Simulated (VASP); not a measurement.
# MnO (Fm-3m) in VASP: a series of runs

MnO is run at these levels: PBE+D3(BJ), revPBE+D3(BJ), PBE; tasks: single point.

All numbers are computed with VASP 6.6.1; they aren't measurements. Logs are shortened: lines on timing, memory, paths and dates and some standing lists are left out, and cuts for length are marked.

## Step 1: The cell of the first run

It takes space group Fm-3m (No. 225, cubic). The conventional cell has a = 4.453 Å, b = 4.453 Å, c = 4.453 Å, α = 90.00°, β = 90.00°, γ = 90.00°. Within 2.9 Å of Mn (site symmetry m-3m) lie 6 O at 2.23 Å. Within 2.9 Å of O (site symmetry m-3m) lie 6 Mn at 2.23 Å.

## Step 2: Single point, PBE+D3(BJ), collinear spin, ferromagnetic start

INCAR

```
SYSTEM = MnO
PREC     = Accurate       ! precision mode
ENCUT    = 600            ! plane-wave cutoff, eV
EDIFF    = 1E-6           ! SCF threshold, eV
ISMEAR   = -1             ! smearing method
SIGMA    = 0.1            ! smearing width, eV
LREAL    = .FALSE.        ! projectors in reciprocal space
LASPH    = .TRUE.         ! aspherical terms in the spheres
NELM     = 200            ! most SCF steps
ALGO     = Normal         ! electronic algorithm
ISIF     = 2              ! what is computed and relaxed
LWAVE    = .FALSE.        ! write WAVECAR
LCHARG   = .FALSE.        ! write CHGCAR
ISPIN    = 2              ! spin polarisation
MAGMOM   = 5.2 0          ! initial moments
LORBIT   = 11             ! projections on sites
LMAXMIX  = 4              ! l up to which the mixer works
GGA      = PE             ! functional
IVDW     = 12             ! dispersion correction
NBANDS   = 20             ! bands
GGA_COMPAT= .FALSE.
```

KPOINTS

```
Automatic mesh
0
G
  8 8 8
  0 0 0
```

POSCAR

```
MnO
1.0
    0.0000000000      2.2267198094      2.2267198094
    2.2267198094      0.0000000000      2.2267198094
    2.2267198094      2.2267198094      0.0000000000
Mn O
1 1
Direct
    0.0000000000      0.0000000000      0.0000000000
    0.5000000000      0.5000000000      0.5000000000
```

Potentials or basis: VASP PAW PBE potentials, release 64 (Mn_pv, O).

Started as:

```sh
> cat potpaw_PBE.64/Mn_pv/POTCAR potpaw_PBE.64/O/POTCAR > POTCAR
> mpirun -np 1 vasp_std > vasp.out
```

OUTCAR:

```text
SYSTEM = MnO
   PREC = Accurate
   ENCUT = 600
   EDIFF = 1E-6
   ISMEAR = -1
   LREAL = .FALSE.
   LASPH = .TRUE.
   NELM = 200
   ISIF = 2
   ISPIN = 2
   LORBIT = 11
   GGA = PE
   IVDW = 12
 IVDW          = 12

 ion  position               nearest neighbor table
   1  0.000  0.000  0.000-   2 2.23   2 2.23   2 2.23   2 2.23   2 2.23   2 2.23
   2  0.500  0.500  0.500-   1 2.23   1 2.23   1 2.23   1 2.23   1 2.23   1 2.23

  LATTYP: Found a face centered cubic cell.
 ALAT       =     4.4534396188

  Lattice vectors:

 A1 = (   0.0000000000,   2.2267198094,   2.2267198094)
 A2 = (   2.2267198094,   0.0000000000,   2.2267198094)
 A3 = (   2.2267198094,   2.2267198094,   0.0000000000)

Analysis of symmetry for initial positions (statically):
=====================================================================
 Subroutine PRICEL returns:
 Original cell was already a primitive cell.

 Routine SETGRP: Setting up the symmetry group for a
 face centered cubic supercell.

 Subroutine GETGRP returns: Found 48 space group operations
 (whereof 48 operations were pure point group operations)
 out of a pool of 48 trial point group operations.

The static configuration has the point symmetry O_h .

Analysis of symmetry for dynamics (positions and initial velocities):
=====================================================================
 Subroutine PRICEL returns:
 Original cell was already a primitive cell.

 Routine SETGRP: Setting up the symmetry group for a
 face centered cubic supercell.

 Subroutine GETGRP returns: Found 48 space group operations
 (whereof 48 operations were pure point group operations)
 out of a pool of 48 trial point group operations.

The dynamic configuration has the point symmetry O_h .

Analysis of structural, dynamic, and magnetic symmetry:
=====================================================================
 Subroutine PRICEL returns:
 Original cell was already a primitive cell.

 Routine SETGRP: Setting up the symmetry group for a
 face centered cubic supercell.

 Subroutine GETGRP returns: Found 48 space group operations
 (whereof 48 operations were pure point group operations)
 out of a pool of 48 trial point group operations.

The overall configuration has the point symmetry O_h .

 Subroutine INISYM returns: Found 48 space group operations
 (whereof 48 operations are pure point group operations),
 and found     1 'primitive' translations

----------------------------------------------------------------------------------------

                                     Primitive cell

  volume of cell :      22.0814

  direct lattice vectors                    reciprocal lattice vectors
     0.000000000  2.226719809  2.226719809    -0.224545539  0.224545539  0.224545539
     2.226719809  0.000000000  2.226719809     0.224545539 -0.224545539  0.224545539
     2.226719809  2.226719809  0.000000000     0.224545539  0.224545539 -0.224545539

  length of vectors
     3.149057354  3.149057354  3.149057354     0.388924282  0.388924282  0.388924282

  position of ions in fractional coordinates (direct lattice)
     0.000000000  0.000000000  0.000000000
     0.500000000  0.500000000  0.500000000

  ion indices of the primitive-cell ions
   primitive index   ion index
                 1           1
                 2           2

----------------------------------------------------------------------------------------

 KPOINTS: Automatic mesh

Automatic generation of k-mesh.
 Grid dimensions read from file:
 generate k-points for:    8    8    8

 Generating k-lattice:

  Cartesian coordinates                     Fractional coordinates (reciprocal lattice)
    -0.028068192  0.028068192  0.028068192     0.125000000  0.000000000  0.000000000
     0.028068192 -0.028068192  0.028068192     0.000000000  0.125000000  0.000000000
     0.028068192  0.028068192 -0.028068192     0.000000000  0.000000000  0.125000000

  Length of vectors
     0.048615535  0.048615535  0.048615535

  Shift w.r.t. Gamma in fractional coordinates (k-lattice)
     0.000000000  0.000000000  0.000000000

 Subroutine IBZKPT returns following result:
 ===========================================

 Found     29 irreducible k-points:

 Following reciprocal coordinates:
            Coordinates               Weight
  0.000000  0.000000  0.000000      1.000000
  0.125000  0.000000  0.000000      8.000000
  0.250000  0.000000  0.000000      8.000000
  0.375000  0.000000  0.000000      8.000000
  0.500000  0.000000  0.000000      4.000000
  0.125000  0.125000  0.000000      6.000000
[... 16 lines left out ...]
  0.500000  0.250000  0.125000     48.000000
 -0.375000  0.250000  0.125000     24.000000
 [... further k-points ...]
   k-points           NKPTS =     29   k-points in BZ     NKDIM =     29   number of bands    NBANDS=     20
   number of dos      NEDOS =    301   number of ions     NIONS =      2
   total plane-waves  NPLWV =  21952
   dimension x,y,z NGX =    28 NGY =   28 NGZ =   28
   dimension x,y,z NGXF=    56 NGYF=   56 NGZF=   56
   ions per type =               1   1
   NGX,Y,Z   is equivalent  to a cutoff of  14.78, 14.78, 14.78 a.u.
   NGXF,Y,Z  is equivalent  to a cutoff of  29.56, 29.56, 29.56 a.u.
 SYSTEM =  MnO
   PREC   = accura    normal or accurate (medium, high low for compatibility)
   ISTART =      0    job   : 0-new  1-cont  2-samecut
   ICHARG =      2    charge: 1-file 2-atom 10-const
   ISPIN  =      2    spin polarized calculation?
   LNONCOLLINEAR =      F non collinear calculations
   LSORBIT =      F    spin-orbit coupling
   LASPH  =      T    aspherical Exc in radial PAW
   ENCUT  =  600.0 eV  44.10 Ry    6.64 a.u.   6.29  6.29  6.29*2*pi/ulx,y,z
   NELM   =    200;   NELMIN=  2; NELMDL= -5     # of ELM steps
   EDIFF  = 0.1E-05   stopping-criterion for ELM
   LREAL  =      F    real-space projection
   EDIFFG = 0.1E-04   stopping-criterion for IOM
   NSW    =      0    number of steps for IOM
   IBRION =     -1    ionic relax: 0-MD 1-quasi-New 2-CG
   NFREE  =      0    steps in history (QN), initial steepest desc. (CG)
   ISIF   =      2    stress and relaxation
   ISYM   =      2    0-nonsym 1-usesym 2-fastsym
   POTIM  = 0.5000    time-step for ionic-motion
   TEBEG  =    0.0;   TEEND  =   0.0 temperature during run
   PSTRESS=    0.0 pullay stress
   NELECT =      19.0000    total number of electrons
   NUPDOWN=      -1.0000    fix difference up-down
   EMIN   =  10.00;   EMAX   =-10.00  energy-range for DOS
   EFERMI =   0.00;   METHOD = LEGACY
   ISMEAR =    -1;   SIGMA  =   0.10  broadening in eV -4-tet -1-fermi 0-gaus
   EFERMI_NEDOS =   21; number of points for ismear=-14 and -15
   IALGO  =     38    algorithm
   IMIX   =      4    mixing-type and parameters
     AMIX     =   0.40;   BMIX     =  1.00
     AMIX_MAG =   1.60;   BMIX_MAG =  1.00
  volume/ion in A,a.u.               =      11.04        74.51
  Fermi-wavevector in a.u.,A,eV,Ry     =   1.557102  2.942497 32.988242  2.424567
  Thomas-Fermi vector in A             =   2.660801
   LORBIT       =     11    0 simple, 1 ext, 2 COOP (PROOUT), +10 PAW based schemes
   GGA     = PE    functional components
   LHFCALC =     F    Hartree Fock is set to
   AEXX    =    0.0000 exact exchange contribution
   IVDW    =    12    specifies the selected vdW correction
   LEPSILON=     F    determine dielectric tensor
   LRPA    =     F    only Hartree local field effects (RPA)
 spin polarized calculation
  energy-cutoff  :      600.00
  volume of cell :       22.08
 maximum number of plane-waves:       754
 NGX is ok and might be reduce to    28

 number of electron      18.9999995 magnetization       4.7594516

 Free energy of the ion-electron system (eV)
  ---------------------------------------------------
  ext. energy  EPLUGINS =         0.00000000
  ---------------------------------------------------
  free energy    TOTEN  =       -16.41910752 eV

  energy without entropy =      -16.39181026  energy(sigma->0) =      -16.40545889

 E-fermi :   7.4626     XC(G=0): -11.8350

 val. band max:        7.4507230910   @ k =   0.3750   0.2500   0.0000
 cond. band min:       7.5914717686   @ k =   0.5000   0.3750   0.1250
 fundamental gap:      0.1407486775
 Fermi energy:         7.4626178775

 spin component 1

 k-point     1 :       0.0000    0.0000    0.0000
  band No.  band energies     occupation
      1     -42.8954      1.00000
      2     -42.8954      1.00000
      3     -42.8954      1.00000
      4     -12.7541      1.00000
      5       3.7477      1.00000
      6       3.7477      1.00000
[... 12 lines left out ...]
     19      27.0990      0.00000
     20      27.0990      0.00000
[... 507 lines left out ...]
 k-point    24 :      -0.3750    0.2500    0.1250
  band No.  band energies     occupation
      1     -42.9485      1.00000
      2     -42.9191      1.00000
      3     -42.9088      1.00000
      4     -11.7516      1.00000
      5      -0.0809      1.00000
      6       1.2597      1.00000
[... 12 lines left out ...]
     19      31.0252      0.00000
     20      32.1103      0.00000

 [... further k-points ...]

 spin component 2

 k-point     1 :       0.0000    0.0000    0.0000
  band No.  band energies     occupation
      1     -38.2379      1.00000
      2     -38.2379      1.00000
      3     -38.2379      1.00000
      4     -12.3203      1.00000
      5       4.1266      1.00000
      6       4.1266      1.00000
[... 12 lines left out ...]
     19      29.4389      0.00000
     20      29.4389      0.00000
[... 507 lines left out ...]
 k-point    24 :      -0.3750    0.2500    0.1250
  band No.  band energies     occupation
      1     -38.3055      1.00000
      2     -38.2674      1.00000
      3     -38.2543      1.00000
      4     -11.3476      1.00000
      5       0.7596      1.00000
      6       2.2137      1.00000
[... 12 lines left out ...]
     19      32.4232      0.00000
     20      32.8238      0.00000

 [... further k-points ...]

------------------------ aborting loop because EDIFF is reached ----------------------------------------

 Edisp (eV)   -0.61296

 E8    (eV) :    -0.2494

  FORCE on cell =-STRESS in cart. coord.  units (eV):
  Direction    XX          YY          ZZ          XY          YZ          ZX
  --------------------------------------------------------------------------------------
  -------------------------------------------------------------------------------------
  Total       0.00230     0.00230     0.00230    -0.00000     0.00000    -0.00000
  in kB       0.16689     0.16689     0.16689    -0.00000     0.00000    -0.00000
  external pressure =        0.17 kB  Pullay stress =        0.00 kB

 VOLUME and BASIS-vectors are now :
 -----------------------------------------------------------------------------
  energy-cutoff  :      600.00
  volume of cell :       22.08
      direct lattice vectors                 reciprocal lattice vectors
     0.000000000  2.226719809  2.226719809    -0.224545539  0.224545539  0.224545539
     2.226719809  0.000000000  2.226719809     0.224545539 -0.224545539  0.224545539
     2.226719809  2.226719809  0.000000000     0.224545539  0.224545539 -0.224545539

 POSITION                                       TOTAL-FORCE (eV/Angst)
 -----------------------------------------------------------------------------------
      0.00000      0.00000      0.00000         0.000000     -0.000000     -0.000000
      2.22672      2.22672      2.22672        -0.000000      0.000000      0.000000
 -----------------------------------------------------------------------------------
    total drift:                                0.000000      0.000000      0.000000

  FREE ENERGIE OF THE ION-ELECTRON SYSTEM (eV)
  ---------------------------------------------------
  free  energy   TOTEN  =       -17.0320671505 eV

  energy  without entropy=      -17.0047698898  energy(sigma->0) =      -17.01841852

 total charge

# of ion       s       p       d       tot
------------------------------------------
    1        0.202   6.174   4.974  11.349
    2        1.557   3.413   0.000   4.971
--------------------------------------------------
tot          1.759   9.588   4.974  16.320

 magnetization (x)

# of ion       s       p       d       tot
------------------------------------------
    1        0.034   0.025   4.265   4.325
    2        0.030   0.168   0.000   0.198
--------------------------------------------------
tot          0.064   0.194   4.265   4.523
```

Run time: 32 s. Hardware: 1 thread of Intel Xeon (Emerald Rapids), shared host; peak memory 0.19 GiB.

Results:

```
Free energy                                           : -17.0321 eV
Pressure                                              : 0.0 GPa
Net moment                                            : 4.76 μB per cell
Site moments                                          : Mn +4.33; O +0.20 μB
Valence electrons inside the program's atomic spheres : Mn 11.35; O 4.97
Dispersion energy per atom                            : -0.306 eV
```

Caveat: a cell with one magnetic atom can't hold antiferromagnetic order, which such compounds often take; semilocal functionals often make such compounds metallic where correlation or magnetic order opens a gap, which also shifts bond lengths. With open d or f shells a metallic result of PBE can be an artefact of self-interaction; +U or a hybrid may open a gap.

## Step 3: Single point, revPBE+D3(BJ), collinear spin, ferromagnetic start

INCAR

```
PREC     = Accurate       # precision mode
ENCUT    = 600            # plane-wave cutoff, eV
EDIFF    = 1E-6           # SCF threshold, eV
ISMEAR   = -1             # smearing method
SIGMA    = 0.1            # smearing width, eV
LREAL    = False          # projectors in reciprocal space
LASPH    = True           # aspherical terms in the spheres
NELM     = 200            # most SCF steps
ALGO     = Normal         # electronic algorithm
ISIF     = 2              # what is computed and relaxed
LWAVE    = False          # write WAVECAR
LCHARG   = False          # write CHGCAR
ISPIN    = 2              # spin polarisation
MAGMOM   = 5.2 0          # initial moments
LORBIT   = 11             # projections on sites
LMAXMIX  = 4              # l up to which the mixer works
GGA      = RE             # functional
IVDW     = 12             # dispersion correction
NBANDS   = 20             # bands
GGA_COMPAT= False
```

KPOINTS

```
Automatic mesh
0
Gamma
  8 8 8
```

POSCAR

```
MnO
1.0
    0.0000000000      2.2271909312      2.2271909312
    2.2271909312      0.0000000000      2.2271909312
    2.2271909312      2.2271909312      0.0000000000
Mn O
1 1
Direct
    0.0000000000      0.0000000000      0.0000000000
    0.5000000000      0.5000000000      0.5000000000
```

Potentials or basis: VASP PAW PBE potentials, release 64 (Mn_pv, O).

Started as:

```sh
> cat potpaw_PBE.64/Mn_pv/POTCAR potpaw_PBE.64/O/POTCAR > POTCAR
> mpirun -np 1 vasp_std > vasp.out
```

Run time: 49 s. Hardware: 1 thread of Intel Xeon 8481C, shared host; peak memory 0.19 GiB.

Results (log left out):

```yaml
Free_energy: -16.9997 eV
Pressure: 0.0 GPa
Net_moment: 4.81 μB per cell
Site_moments: Mn +4.37; O +0.20 μB
Valence_electrons_inside_the_program's_atomic_spheres: Mn 11.34; O 4.99
Dispersion_energy_per_atom: -0.592 eV
```

Levels at points of the mesh, in eV from the Fermi level:
Spin up:
```
           k point  band 10  band 11  band 12  band 13  band 14  band 15
(0.00, 0.00, 0.00)    -3.26    -2.74    -2.74    -0.55    13.94    16.28
(0.50, 0.00, 0.00)    -1.94     0.15     0.15     3.47     7.71    11.86
(0.50, 0.50, 0.00)    -2.12    -2.12    -1.99     5.00     7.81    10.35
```
Spin down:
| k point | band 5 | band 6 | band 7 | band 8 | band 9 | band 10 |
| --- | --- | --- | --- | --- | --- | --- |
| (0.00, 0.00, 0.00) | -3.34 | -3.34 | -3.34 | 0.85 | 0.85 | 0.85 |
| (0.50, 0.00, 0.00) | -7.29 | -4.79 | -4.79 | 2.00 | 2.05 | 2.05 |
| (0.50, 0.50, 0.00) | -6.36 | -4.30 | -4.30 | -0.71 | 2.03 | 2.21 |

Caveat: the PAW data sets were made with another functional, which shifts forces and pressure a little; a cell with one magnetic atom can't hold antiferromagnetic order, which such compounds often take; semilocal functionals often make such compounds metallic where correlation or magnetic order opens a gap, which also shifts bond lengths.

[end of part 1 of 2]
